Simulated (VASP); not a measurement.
# AlNi (Pm-3m) in VASP: further runs

The runs below take AlNi through single point, relaxation of cell and atoms, with LDA.

All numbers are computed with VASP 6.6.1; they aren't measurements. Logs are shortened: lines on timing, memory, paths and dates and some standing lists are left out, and cuts for length are marked.

**1. The cell of the first run**

It takes space group Pm-3m (No. 221, cubic). Conventional cell: a = 2.833 Å, b = 2.833 Å, c = 2.833 Å, α = 90.00°, β = 90.00°, γ = 90.00°. Al (site symmetry m-3m) has 8 Ni at 2.45 Å and 6 Al at 2.83 Å within 3.2 Å. Ni (site symmetry m-3m) has 8 Al at 2.45 Å and 6 Ni at 2.83 Å within 3.2 Å.

**2. Single point, LDA**

File INCAR:

```
PREC = Accurate
ENCUT = 600
EDIFF = 1E-6
ISMEAR = -1
SIGMA = 0.15
LREAL = False
LASPH = True
NELM = 120
ALGO = Normal
ISIF = 2
LWAVE = False
LCHARG = True
GGA = CA
LELF = True
LVHAR = True
NBANDS = 14
GGA_COMPAT = False
```

File KPOINTS:

```
Automatic mesh
0
Gamma
  12 12 12
```

File POSCAR:

```
AlNi
1.0
    2.8331458782      0.0000000000      0.0000000000
    0.0000000000      2.8331458782      0.0000000000
    0.0000000000      0.0000000000      2.8331458782
Al Ni
1 1
Direct
    0.5000000000      0.5000000000      0.5000000000
    0.0000000000      0.0000000000      0.0000000000
```

Potentials or basis: VASP PAW LDA potentials, release 64 (Al, Ni).

On the command line:

```console
> cat potpaw_LDA.64/Al/POTCAR potpaw_LDA.64/Ni/POTCAR > POTCAR
> mpirun -np 1 vasp_std > vasp.out
```

OUTCAR:

```text
PREC = Accurate
   ENCUT = 600
   EDIFF = 1E-6
   ISMEAR = -1
   LREAL = False
   LASPH = True
   NELM = 120
   ISIF = 2
   GGA = CA

 ion  position               nearest neighbor table
   1  0.500  0.500  0.500-   2 2.45   2 2.45   2 2.45   2 2.45   2 2.45   2 2.45   2 2.45   2 2.45

   2  0.000  0.000  0.000-   1 2.45   1 2.45   1 2.45   1 2.45   1 2.45   1 2.45   1 2.45   1 2.45

  LATTYP: Found a simple cubic cell.
 ALAT       =     2.8331458782

  Lattice vectors:

 A1 = (   2.8331458782,   0.0000000000,   0.0000000000)
 A2 = (   0.0000000000,   2.8331458782,   0.0000000000)
 A3 = (   0.0000000000,   0.0000000000,   2.8331458782)

Analysis of symmetry for initial positions (statically):
=====================================================================
 Subroutine PRICEL returns:
 Original cell was already a primitive cell.

 Routine SETGRP: Setting up the symmetry group for a
 simple cubic supercell.

 Subroutine GETGRP returns: Found 48 space group operations
 (whereof 48 operations were pure point group operations)
 out of a pool of 48 trial point group operations.

The static configuration has the point symmetry O_h .

Analysis of symmetry for dynamics (positions and initial velocities):
=====================================================================
 Subroutine PRICEL returns:
 Original cell was already a primitive cell.

 Routine SETGRP: Setting up the symmetry group for a
 simple cubic supercell.

 Subroutine GETGRP returns: Found 48 space group operations
 (whereof 48 operations were pure point group operations)
 out of a pool of 48 trial point group operations.

The dynamic configuration has the point symmetry O_h .

 Subroutine INISYM returns: Found 48 space group operations
 (whereof 48 operations are pure point group operations),
 and found     1 'primitive' translations

----------------------------------------------------------------------------------------

                                     Primitive cell

  volume of cell :      22.7409

  direct lattice vectors                    reciprocal lattice vectors
     2.833145878  0.000000000  0.000000000     0.352964529  0.000000000  0.000000000
     0.000000000  2.833145878  0.000000000     0.000000000  0.352964529  0.000000000
     0.000000000  0.000000000  2.833145878     0.000000000  0.000000000  0.352964529

  length of vectors
     2.833145878  2.833145878  2.833145878     0.352964529  0.352964529  0.352964529

  position of ions in fractional coordinates (direct lattice)
     0.500000000  0.500000000  0.500000000
     0.000000000  0.000000000  0.000000000

  ion indices of the primitive-cell ions
   primitive index   ion index
                 1           1
                 2           2

----------------------------------------------------------------------------------------

 KPOINTS: Automatic mesh

Automatic generation of k-mesh.
 Grid dimensions read from file:
 generate k-points for:   12   12   12

 Generating k-lattice:

  Cartesian coordinates                     Fractional coordinates (reciprocal lattice)
     0.029413711  0.000000000  0.000000000     0.083333333  0.000000000  0.000000000
     0.000000000  0.029413711  0.000000000     0.000000000  0.083333333  0.000000000
     0.000000000  0.000000000  0.029413711     0.000000000  0.000000000  0.083333333

  Length of vectors
     0.029413711  0.029413711  0.029413711

  Shift w.r.t. Gamma in fractional coordinates (k-lattice)
     0.000000000  0.000000000  0.000000000

 Subroutine IBZKPT returns following result:
 ===========================================

 Found     84 irreducible k-points:

 Following reciprocal coordinates:
            Coordinates               Weight
  0.000000  0.000000  0.000000      1.000000
  0.083333  0.000000  0.000000      6.000000
  0.166667  0.000000  0.000000      6.000000
  0.250000  0.000000  0.000000      6.000000
  0.333333  0.000000  0.000000      6.000000
  0.416667  0.000000  0.000000      6.000000
[... 16 lines left out ...]
  0.333333  0.333333  0.000000     12.000000
  0.416667  0.333333  0.000000     24.000000
 [... further k-points ...]
   k-points           NKPTS =     84   k-points in BZ     NKDIM =     84   number of bands    NBANDS=     14
   number of dos      NEDOS =    301   number of ions     NIONS =      2
   total plane-waves  NPLWV =  13824
   dimension x,y,z NGX =    24 NGY =   24 NGZ =   24
   dimension x,y,z NGXF=    48 NGYF=   48 NGZF=   48
   ions per type =               1   1
   NGX,Y,Z   is equivalent  to a cutoff of  14.08, 14.08, 14.08 a.u.
   NGXF,Y,Z  is equivalent  to a cutoff of  28.17, 28.17, 28.17 a.u.
 SYSTEM =  unknown system
   PREC   = accura    normal or accurate (medium, high low for compatibility)
   ISTART =      0    job   : 0-new  1-cont  2-samecut
   ICHARG =      2    charge: 1-file 2-atom 10-const
   ISPIN  =      1    spin polarized calculation?
   LNONCOLLINEAR =      F non collinear calculations
[... 29 lines left out ...]
   GGA     = CA    functional components
   LHFCALC =     F    Hartree Fock is set to
   AEXX    =    0.0000 exact exchange contribution
   IVDW    =     0    specifies the selected vdW correction
   LEPSILON=     F    determine dielectric tensor
   LRPA    =     F    only Hartree local field effects (RPA)
 non-spin polarized calculation
  energy-cutoff  :      600.00
  volume of cell :       22.74
 maximum number of plane-waves:       772
 NGX is ok and might be reduce to    24

 number of electron      12.9999995 magnetization

 Free energy of the ion-electron system (eV)
  ---------------------------------------------------
  ext. energy  EPLUGINS =         0.00000000
  ---------------------------------------------------
  free energy    TOTEN  =       -12.22463199 eV

  energy without entropy =      -12.16378532  energy(sigma->0) =      -12.19420866

 E-fermi :  10.4580     XC(G=0): -12.5475

 val. band max:       10.4496468869   @ k =   0.5000   0.4167   0.3333
 cond. band min:      10.4777262698   @ k =   0.3333   0.1667   0.0000
 fundamental gap:      0.0280793830
 Fermi energy:        10.4580142707

 k-point     1 :       0.0000    0.0000    0.0000
  band No.  band energies     occupation
      1      -1.0242      2.00000
      2       6.9237      2.00000
      3       6.9237      2.00000
      4       8.7453      1.99998
      5       8.7453      1.99998
      6       8.7453      1.99998
      7      16.1146      0.00000
      8      16.1146      0.00000
      9      16.1146      0.00000
     10      18.8123      0.00000
     11      18.8123      0.00000
     12      24.9098      0.00000
     13      31.8225      0.00000
     14      31.8225      0.00000

 k-point     2 :       0.0833    0.0000    0.0000
  band No.  band energies     occupation
      1      -0.8919      2.00000
      2       6.9165      2.00000
      3       6.9554      2.00000
      4       8.6865      1.99999
      5       8.6865      1.99999
      6       8.7517      1.99998
      7      14.8574      0.00000
      8      16.2888      0.00000
      9      16.2888      0.00000
     10      18.8146      0.00000
     11      19.9440      0.00000
     12      25.3584      0.00000
     13      30.4872      0.00000
     14      30.4872      0.00000

 k-point     3 :       0.1667    0.0000    0.0000
  band No.  band energies     occupation
      1      -0.4976      2.00000
      2       6.8499      2.00000
      3       7.0436      2.00000
      4       8.5336      1.99999
      5       8.5336      1.99999
      6       8.7693      1.99997
      7      12.9518      0.00000
      8      16.7891      0.00000
      9      16.7891      0.00000
     10      18.8212      0.00000
     11      21.4170      0.00000
     12      26.7848      0.00000
     13      28.4185      0.00000
     14      28.4185      0.00000
[... 324 lines left out ...]
 k-point    23 :       0.3333    0.3333    0.0000
  band No.  band energies     occupation
      1       2.8783      2.00000
      2       6.3483      2.00000
      3       7.2014      2.00000
      4       7.8842      2.00000
      5       8.2518      2.00000
      6       8.3141      2.00000
      7      10.3693      1.28731
      8      12.7804      0.00000
      9      16.6440      0.00000
     10      20.7880      0.00000
     11      22.9648      0.00000
     12      25.5799      0.00000
     13      26.6387      0.00000
     14      27.2948      0.00000

 k-point    24 :       0.4167    0.3333    0.0000
  band No.  band energies     occupation
      1       3.7677      2.00000
      2       5.8657      2.00000
      3       7.4025      2.00000
      4       7.8383      2.00000
      5       8.1641      2.00000
      6       8.3150      2.00000
      7       9.8345      1.96916
      8      13.0613      0.00000
      9      15.2067      0.00000
     10      21.8018      0.00000
     11      23.5943      0.00000
     12      24.5108      0.00000
     13      26.6561      0.00000
     14      26.9795      0.00000

 [... further k-points ...]

------------------------ aborting loop because EDIFF is reached ----------------------------------------

  FORCE on cell =-STRESS in cart. coord.  units (eV):
  Direction    XX          YY          ZZ          XY          YZ          ZX
  --------------------------------------------------------------------------------------
  -------------------------------------------------------------------------------------
  Total        0.0583687      0.0583687      0.0583687     -0.0000000     -0.0000000      0.0000000
  in kB        4.1122899      4.1122899      4.1122899     -0.0000000     -0.0000000      0.0000000
  external PRESSURE =       4.1122899 kB  Pullay stress =       0.0000000 kB

 VOLUME and BASIS-vectors are now :
 -----------------------------------------------------------------------------
  energy-cutoff  :      600.00
  volume of cell :       22.74
      direct lattice vectors                 reciprocal lattice vectors
     2.833145878  0.000000000  0.000000000     0.352964529  0.000000000  0.000000000
     0.000000000  2.833145878  0.000000000     0.000000000  0.352964529  0.000000000
     0.000000000  0.000000000  2.833145878     0.000000000  0.000000000  0.352964529

 POSITION                                       TOTAL-FORCE (eV/Angst)
 -----------------------------------------------------------------------------------
      1.41657      1.41657      1.41657         0.000000      0.000000      0.000000
      0.00000      0.00000      0.00000         0.000000      0.000000      0.000000
 -----------------------------------------------------------------------------------
    total drift:                                0.000000      0.000000      0.000000

  FREE ENERGIE OF THE ION-ELECTRON SYSTEM (eV)
  ---------------------------------------------------
  free  energy   TOTEN  =       -12.2246319922 eV

  energy  without entropy=      -12.1637853215  energy(sigma->0) =      -12.19420866
```

Run time: 15 s. Hardware: 1 thread of Intel Xeon (Emerald Rapids), shared host; peak memory 0.15 GiB.

Results:

```yaml
Free_energy: -12.2246 eV
Pressure: 0.4 GPa
Band_gap_on_the_k_mesh: zero (an odd number of electrons rules out a gap without spin polarisation)
```

Spin polarisation is off, so any magnetic state and its effect on volume and gap are missing.

**3. Single point, LDA, collinear spin, ferromagnetic start**

This run uses another cell than the first one, of 11.69 Å³/atom.

File INCAR:

```
SYSTEM = AlNi
ALGO = Normal ; EDIFF = 1E-6
ENCUT = 600 ; GGA_COMPAT = .FALSE.
ISIF = 2 ; ISMEAR = 0
ISPIN = 2 ; LASPH = .TRUE.
LCHARG = .FALSE. ; LMAXMIX = 4
LORBIT = 11 ; LREAL = .FALSE.
LWAVE = .FALSE. ; MAGMOM = 0 1
NBANDS = 18 ; NELM = 200
PREC = Accurate ; SIGMA = 0.1
```

File KPOINTS:

```
k-points
0
G
  6 6 6
  0 0 0
```

File POSCAR:

```
AlNi
1.0
    2.8597112900      0.0000000000      0.0000000000
    0.0000000000      2.8597112900      0.0000000000
    0.0000000000      0.0000000000      2.8597112900
Al Ni
1 1
Direct
    0.5000000000      0.5000000000      0.5000000000
    0.0000000000      0.0000000000      0.0000000000
```

Potentials or basis: VASP PAW LDA potentials, release 64 (Al, Ni).

On the command line:

```console
> cat potpaw_LDA.64/Al/POTCAR potpaw_LDA.64/Ni/POTCAR > POTCAR
> mpirun -np 1 vasp_std > vasp.out
```

Run time: 6.6 s. Hardware: 1 thread of Intel Xeon Platinum 8559C (Emerald Rapids), shared host; peak memory 0.13 GiB.

It converged, with:

```
Free energy                                           : -12.1600 eV
Pressure                                              : -4.2 GPa
Net moment                                            : 0.00 μB per cell
Valence electrons inside the program's atomic spheres : Al 0.82; Ni 9.53
```

Levels at points of the mesh, in eV from the Fermi level:
Spin up:
```
           k point  band 5  band 6  band 7  band 8  band 9  band 10
(0.00, 0.00, 0.00)   -1.68   -1.68    5.52    5.52    5.52     8.25
(0.50, 0.00, 0.00)   -2.40   -1.58   -0.74    8.36   10.05    10.05
(0.50, 0.50, 0.00)   -2.23   -2.23   -1.13    1.44    2.53    12.34
(0.50, 0.50, 0.50)   -1.10    1.97    1.97    1.97    3.76     4.54
```
Spin down:
```tsv
k point	band 4	band 5	band 6	band 7	band 8	band 9	band 10	band 11
(0.00, 0.00, 0.00)	-1.68	-1.68	-1.68	5.52	5.52	5.52	8.25	8.25
(0.50, 0.00, 0.00)	-2.40	-2.40	-1.58	-0.74	8.36	10.05	10.05	11.00
(0.50, 0.50, 0.00)	-2.93	-2.23	-2.23	-1.13	1.44	2.53	12.34	15.28
(0.50, 0.50, 0.50)	-1.10	-1.10	1.97	1.97	1.97	3.76	4.54	4.54
```

Caveat: the k points lie up to 0.37 Å⁻¹ apart; the moments typed at the start vanished in this run.

**4. Single point, LDA**

File INCAR:

```
SYSTEM = AlNi
  ALGO = Normal
  EDIFF = 1E-6
  ENCUT = 600
  GGA_COMPAT = .FALSE.
  ISIF = 2
  ISMEAR = 0
  LASPH = .TRUE.
  LCHARG = .TRUE.
  LELF = .TRUE.
  LREAL = .FALSE.
  LVHAR = .TRUE.
  LWAVE = .FALSE.
  NBANDS = 14
  NELM = 120
  PREC = Accurate
  SIGMA = 0.1
```

File KPOINTS:

```
k-points
0
G
  12 12 12
  0 0 0
```

File POSCAR:

```
AlNi
1.0
    2.8324416035      0.0000000000      0.0000000000
    0.0000000000      2.8324416035      0.0000000000
    0.0000000000      0.0000000000      2.8324416035
Al Ni
1 1
Direct
    0.5000000000      0.5000000000      0.5000000000
    0.0000000000      0.0000000000      0.0000000000
```

On the command line:

```console
> cat potpaw_LDA.64/Al/POTCAR potpaw_LDA.64/Ni/POTCAR > POTCAR
> mpirun -np 1 vasp_std > vasp.out
```

Run time: 9.5 s. Hardware: 1 thread of Intel Xeon Platinum 8559C (Emerald Rapids), shared host; peak memory 0.15 GiB.

It converged, with:

```
Free energy            : -12.1961 eV
Pressure               : 0.4 GPa
Band gap on the k mesh : zero (an odd number of electrons rules out a gap without spin polarisation)
```

Levels at points of the mesh, in eV from the Fermi level:
| k point | band 5 | band 6 | band 7 | band 8 | band 9 | band 10 |
| --- | --- | --- | --- | --- | --- | --- |
| (0.00, 0.00, 0.00) | -1.72 | -1.72 | 5.64 | 5.64 | 5.64 | 8.34 |
| (0.50, 0.00, 0.00) | -2.47 | -1.62 | -0.74 | 8.38 | 10.19 | 10.19 |
| (0.50, 0.50, 0.00) | -2.30 | -2.30 | -1.15 | 1.51 | 2.68 | 12.66 |
| (0.50, 0.50, 0.50) | -1.12 | 1.94 | 1.94 | 1.94 | 4.01 | 4.67 |

Spin polarisation is off, so any magnetic state and its effect on volume and gap are missing.

**5. Single point, LDA**

File INCAR:

```
PREC = Accurate
ENCUT = 600
EDIFF = 1E-6
ISMEAR = -1
SIGMA = 0.15
LREAL = False
LASPH = True
NELM = 120
ALGO = Normal
ISIF = 2
LWAVE = False
LCHARG = True
GGA = CA
LELF = True
LVHAR = True
NBANDS = 14
GGA_COMPAT = False
```

File KPOINTS:

```
Automatic mesh
0
Gamma
  12 12 12
```

File POSCAR:

```
AlNi
1.0
    2.8331458734      0.0000000000      0.0000000000
    0.0000000000      2.8331458734      0.0000000000
    0.0000000000      0.0000000000      2.8331458734
Al Ni
1 1
Direct
    0.5000000000      0.5000000000      0.5000000000
    0.0000000000      0.0000000000      0.0000000000
```

On the command line:

```console
> cat potpaw_LDA.64/Al/POTCAR potpaw_LDA.64/Ni/POTCAR > POTCAR
> mpirun -np 1 vasp_std > vasp.out
```

Run time: 9 s. Hardware: 1 thread of Intel Xeon Platinum 8559C (Emerald Rapids), shared host; peak memory 0.15 GiB.

Results (log left out):

```
Free energy            : -12.2246 eV
Pressure               : 0.4 GPa
Band gap on the k mesh : zero (an odd number of electrons rules out a gap without spin polarisation)
```

Levels at points of the mesh, in eV from the Fermi level:
```tsv
k point	band 4	band 5	band 6	band 7	band 8	band 9	band 10	band 11
(0.00, 0.00, 0.00)	-1.71	-1.71	-1.71	5.66	5.66	5.66	8.35	8.35
(0.50, 0.00, 0.00)	-2.46	-2.46	-1.62	-0.74	8.40	10.20	10.20	11.30
(0.50, 0.50, 0.00)	-3.00	-2.29	-2.29	-1.15	1.52	2.69	12.67	15.51
(0.50, 0.50, 0.50)	-1.11	-1.11	1.96	1.96	1.96	4.02	4.68	4.68
```

Spin polarisation is off, so any magnetic state and its effect on volume and gap are missing.

**6. Relaxation of cell and atoms, LDA**

File INCAR:

```
SYSTEM = AlNi
PREC     = Accurate       ! precision mode
ENCUT    = 600            ! plane-wave cutoff, eV
EDIFF    = 1E-7           ! SCF threshold, eV
ISMEAR   = -1             ! smearing method
SIGMA    = 0.15           ! smearing width, eV
LREAL    = .FALSE.        ! projectors in reciprocal space
LASPH    = .TRUE.         ! aspherical terms in the spheres
NELM     = 120            ! most SCF steps
ALGO     = Normal         ! electronic algorithm
ISIF     = 3              ! what is computed and relaxed
LWAVE    = .FALSE.        ! write WAVECAR
LCHARG   = .FALSE.        ! write CHGCAR
IBRION   = 2              ! ionic algorithm
NSW      = 80             ! ionic steps
EDIFFG   = -0.001         ! ionic threshold
GGA_COMPAT= .FALSE.      
NELMIN   = 4
```

File KPOINTS:

```
regular mesh
0
G
  12 12 12
  0 0 0
```

File POSCAR:

```
AlNi
1.0
    2.8324416035      0.0000000000      0.0000000000
    0.0000000000      2.8324416035      0.0000000000
    0.0000000000      0.0000000000      2.8324416035
Al Ni
1 1
Direct
    0.5000000000      0.5000000000      0.5000000000
    0.0000000000      0.0000000000      0.0000000000
```

Potentials or basis: VASP PAW LDA potentials, release 64 (Al, Ni).

On the command line:

```console
> cat potpaw_LDA.64/Al/POTCAR potpaw_LDA.64/Ni/POTCAR > POTCAR
> mpirun -np 1 vasp_std > vasp.out
```

Run time: 14 s. Hardware: 1 thread of Intel Xeon Platinum 8559C (Emerald Rapids), shared host; peak memory 0.15 GiB.

Results (log left out):

```yaml
Free_energy: -12.2247 eV
Relaxed_volume: 11.39 Å³/atom
Relaxed_cell: a = 2.835 Å, b = 2.835 Å, c = 2.835 Å, α = 90.00°, β = 90.00°, γ = 90.00°
Space_group_after_relaxing_to_0.1_Å: Pm-3m (No. 221)
Energy_gained_by_relaxing: 0.0 meV/atom
Ionic_steps: 3
Pressure_after_relaxing: 0.0 GPa
Band_gap_on_the_k_mesh: zero (an odd number of electrons rules out a gap without spin polarisation)
```

Final structure:
```
Al Ni
1.0
     2.83496    0.00000    0.00000
     0.00000    2.83496    0.00000
     0.00000    0.00000    2.83496
Al Ni
1 1
Direct
  0.50000 0.50000 0.50000
  0.00000 0.00000 0.00000
```

Levels at points of the mesh, in eV from the Fermi level:
```
           k point  band 5  band 6  band 7  band 8  band 9  band 10
(0.00, 0.00, 0.00)   -1.71   -1.71    5.65    5.65    5.65     8.35
(0.50, 0.00, 0.00)   -2.46   -1.61   -0.73    8.40   10.19    10.19
(0.50, 0.50, 0.00)   -2.28   -2.28   -1.14    1.51    2.68    12.65
(0.50, 0.50, 0.50)   -1.11    1.96    1.96    1.96    4.01     4.67
```

Spin polarisation is off, so any magnetic state and its effect on volume and gap are missing.

**7. Summary**

```tsv
task	spin	cell	k mesh	smearing	gap on the mesh (eV)	pressure (GPa)
single point	off	a = 2.833 Å, 2 atoms	12 × 12 × 12	fermi-dirac 0.15 eV	none	0.4
single point	collinear, ferromagnetic start	a = 2.860 Å, 2 atoms	6 × 6 × 6	gaussian 0.1 eV	none	-4.2
single point	off	a = 2.832 Å, 2 atoms	12 × 12 × 12	gaussian 0.1 eV	none	0.4
relaxation of cell and atoms	off	relaxed from a = 2.832 Å, 2 atoms	12 × 12 × 12	fermi-dirac 0.15 eV	none	0.0
```

Alike in all rows: level LDA; potentials or basis VASP PAW LDA potentials, release 64 (Al, Ni); cutoff (eV) 600.

Caveats: some runs use coarse meshes; the moments typed at the start vanished in this run (at least some runs).

Absolute energies hang on the potentials; compare differences alone.

The gap in the log of VASP goes by the Fermi energy; the results here count the filled bands.